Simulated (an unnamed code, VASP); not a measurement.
**Two plane-wave programs on Si2W**

```xyz
3
Lattice="-1.6069 1.6069 3.9150 1.6069 -1.6069 3.9150 1.6069 1.6069 -3.9150" Properties=species:S:1:pos:R:3 pbc="T T T"
W     0.0000    0.0000    0.0000
Si    0.0000    0.0000    5.2092
Si    0.0000    0.0000    2.6207
```

Alike in both runs: task relaxation of cell and atoms; functional RPBE; k mesh 12 × 12 × 12; occupations fermi-dirac, width 0.05 eV; no spin polarisation.

```csv
,VASP,unnamed code
version,VASP 6.6.1,unnamed code
potentials or method,"VASP PAW PBE potentials, release 64 (W_sv, Si)",unnamed-code PAW
plane-wave cutoff (eV),600,420
valence electrons in the cell,22,22
```

VASP gave:

```
gap on the k mesh at the Fermi level, each at its own relaxed structure (eV)  : none
relaxed volume (Å³/atom)                                                      : 13.82
relaxed length of the cell vector where the two differ most in proportion (Å) : 4.564
```

Estimate the unnamed code's values.

gap on the k mesh at the Fermi level, each at its own relaxed structure (eV): none; relaxed volume (Å³/atom): 13.84; relaxed length of the cell vector where the two differ most in proportion (Å): 4.567.

VASP's potentials were made for PBE, not for RPBE. A gap of «none» marks a metal or a gap that the smearing closes.

Neither program's run includes spin-orbit coupling. Noted on the unnamed code's run: the plane-wave basis is chosen anew once the cell has moved, so the energies of steps on either side of that aren't comparable.

Time and hardware:

|  | VASP | unnamed code |
| --- | --- | --- |
| wall time | not given | 14 s |
| run on | 1 core | 2 threads |
| processor | AMD EPYC 7R43 (Zen 3) | Arm Neoverse V2 |
| launch command | `mpirun -np 1 vasp_std > vasp.out` | `dft run input.yaml --threads 2 --pin off --max-ram 5632MiB --backend cpu --events-out ev --progress --plain --runs-dir out` |

Each time is that of a single run on a host shared with other jobs, which can slow it. The unnamed code's time covers its whole relaxation, of 5 steps. The unnamed code was a development build. These times show the scale of the cost.
